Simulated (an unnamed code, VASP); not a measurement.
**Two plane-wave programs on Cu3Ge**

Contents of INCAR:

```
ALGO = Normal
EDIFF = 1E-7
EDIFFG = -0.005
ENCUT = 700
GGA = CA
GGA_COMPAT = False
IBRION = 2
ISIF = 3
ISMEAR = 0
LASPH = True
LCHARG = False
LREAL = False
LWAVE = False
NELM = 120
NELMIN = 4
NSW = 70
PREC = Accurate
SIGMA = 0.1
```

The input KPOINTS:

```
k-points
0
Gamma
  18 18 6
```

File POSCAR:

```
Cu3Ge
1.0
    2.7417867326      0.0000000000      0.0000000000
   -1.3708933663      2.3744569622      0.0000000000
    0.0000000000      0.0000000000      8.2756252926
Cu Ge
3 1
Direct
    0.0000000000      0.0000000000      0.5000000000
    0.6666666667      0.3333333333      0.7420282924
    0.6666666667      0.3333333333      0.2579717076
    0.0000000000      0.0000000000      0.0000000000
```

Input for the unnamed code:

```yaml
crystal:
  lattice:
    - [2.7417867326, 0.0, 0.0]
    - [-1.3708933663, 2.3744569622, 0.0]
    - [0.0, 0.0, 8.2756252926]
  atoms:
    - { symbol: Cu, position: [0.0, 0.0, 0.5] }
    - { symbol: Cu, position: [0.6666666667, 0.3333333333, 0.7420282924] }
    - { symbol: Cu, position: [0.6666666667, 0.3333333333, 0.2579717076] }
    - { symbol: Ge, position: [0.0, 0.0, 0.0] }
basis:
  ecutwfc: 420
kpoints:
  mp_grid: { grid: [18, 18, 6] }
hamiltonian:
  xc: lda
scf:
  occupations: { method: gaussian, width: 0.1 }
output:
  forces: true
  stress: true
  eigenvalues: true
relax:
  adjacent_minimum: "off"
  f_tol: 0.005
  max_steps: 50
  cell: { stress_tol: 0.05 }
```

Alike in both runs: task relaxation of cell and atoms; functional LDA; k mesh 18 × 18 × 6; occupations gaussian, width 0.1 eV; no spin polarisation.

|  | VASP | unnamed code |
| --- | --- | --- |
| version | VASP 6.6.1 | unnamed code |
| potentials or method | VASP PAW LDA potentials, release 64 (Cu_sv_GW, Ge_d) | scalar-relativistic, plane waves, PAW |
| plane-wave cutoff (eV) | 700 | 420 |
| valence electrons in the cell | 71 | 71 |

The unnamed code gave:

| Quantity | Value |
| --- | --- |
| gap on the k mesh at the Fermi level, each at its own relaxed structure (eV) | none |
| relaxed volume (Å³/atom) | 12.29 |
| relaxed length of the cell vector where the two differ most in proportion (Å) | 2.662 |

What did VASP give for the same quantities?

gap on the k mesh at the Fermi level, each at its own relaxed structure (eV): none; relaxed volume (Å³/atom): 12.12; relaxed length of the cell vector where the two differ most in proportion (Å): 2.648.

LDA's correlation is that of Perdew and Zunger in VASP and of Perdew and Wang (1992) in the unnamed code. A gap of «none» marks a metal or a gap that the smearing closes.

How long it took:

|  | unnamed code | VASP |
| --- | --- | --- |
| wall time | 215 s | not given |
| run on | 1 thread | 1 core |
| processor | not recorded | Intel Xeon Platinum 8259CL (Skylake/Cascade Lake) |
| launch command | `dft run input.yaml --threads 1 --pin off --max-ram 2560MiB --backend cpu --events-out ev --progress --plain --runs-dir out` | `mpirun -np 1 vasp_std > vasp.out` |

Each time is that of a single run on a shared host, so it is rough. The unnamed code's time covers its whole relaxation, of 7 steps. The unnamed code was a development build.
